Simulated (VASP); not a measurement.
Here is a VASP 6.6.1 calculation.

The input INCAR:

```
PREC = Accurate
ENCUT = 520
EDIFF = 1E-7
ISMEAR = -1
SIGMA = 0.1
LREAL = False
LASPH = True
NELM = 100
ALGO = Normal
ISIF = 2
LWAVE = False
LCHARG = False
GGA = RE
NBANDS = 26
```

The input KPOINTS:

```
Automatic mesh
0
Gamma
  16 16 5
```

Contents of POSCAR:

```
Co
1.0
    2.4954397650      0.0000000000      0.0000000000
   -1.2477198825      2.1611142301      0.0000000000
    0.0000000000      0.0000000000      8.1230229046
Co
4
Direct
    0.0000000000      0.0000000000      1.0000000000
    0.0000000000      0.0000000000      0.5000000000
    0.3333333333      0.6666666667      0.2500000000
    0.6666666667      0.3333333333      0.7500000000
```

Potentials or basis: VASP PAW PBE potentials, release 64 (Co).

Launch:

```bash
$ cat potpaw_PBE.64/Co/POTCAR > POTCAR
$ mpirun -np 1 vasp_std > vasp.out
```

(1) What does it give for the band gap on the k mesh?

(2) Estimate the pressure.

## Answers

(1) zero (band 18 reaches 10.50 eV, above the bottom of band 19 at 9.48 eV).

(2) -8.8 GPa.

Caveat: the PAW data sets were made with another functional, which shifts forces and pressure a little; the run has no spin polarisation.

Run time: the revPBE single point behind this (4 atoms in its input) took 57 s on one MPI rank of Intel Xeon 6975P-C (Granite Rapids). The host was shared, so the time is rough.
